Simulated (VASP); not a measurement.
Write the native input for VASP 6.6.1 that does the following.

```yaml
Task: single point
Functional: PBE
Potentials_or_basis: VASP PAW PBE potentials, release 64 (B, P)
Cutoff: 520 eV
k_mesh: 8 × 8 × 8
Occupations: gaussian, width 0.02 eV
Spin: no spin polarisation
Dipole_correction: no
Further_INCAR_settings: ALGO = Normal; EDIFF = 1e-06; NBANDS = 26
```

The structure of BP lies in POSCAR:

```
BP
1.0
    0.0000000000      5.4330571508      3.2113982014
    3.2051178594      0.0000000000      3.2113982014
    3.2051178594      5.4330571508      0.0000000000
B P
4 4
Direct
    0.0295855107      0.3478576784      0.9053549995
    0.3478576784      0.0295855107      0.7172018115
    0.3446450005      0.5327981885      0.2204144893
    0.5327981885      0.3446450005      0.9021423216
    0.9208797928      0.5215406080      0.6557182828
    0.5215406080      0.9208797928      0.9018613163
    0.5942817172      0.3481386837      0.3291202072
    0.3481386837      0.5942817172      0.7284593920
```

The input as run:

INCAR

```
PREC = Accurate
ENCUT = 520
EDIFF = 1E-6
ISMEAR = 0
SIGMA = 0.02
LREAL = F
LASPH = T
NELM = 100
ALGO = Normal
ISIF = 2
LWAVE = F
LCHARG = T
GGA = PE
LELF = T
LVHAR = T
NBANDS = 26
```

KPOINTS

```
Automatic mesh
0
Gamma
  8 8 8
```

Potentials or basis: VASP PAW PBE potentials, release 64 (B, P).

Run with:

```console
$ cat potpaw_PBE.64/B/POTCAR potpaw_PBE.64/P/POTCAR > POTCAR
$ mpirun -np 1 vasp_std > vasp.out
```

It gave:

```
Pressure               : -0.2 GPa
Largest force          : 0.028 eV/Å
Band gap on the k mesh : 1.16 eV, indirect (least direct gap 2.00 eV)
```

Run time: 3 min on 1 thread of Intel(R) Xeon(R) 6975P-C (Granite Rapids), with other jobs on the host, peak memory 0.39 GiB.
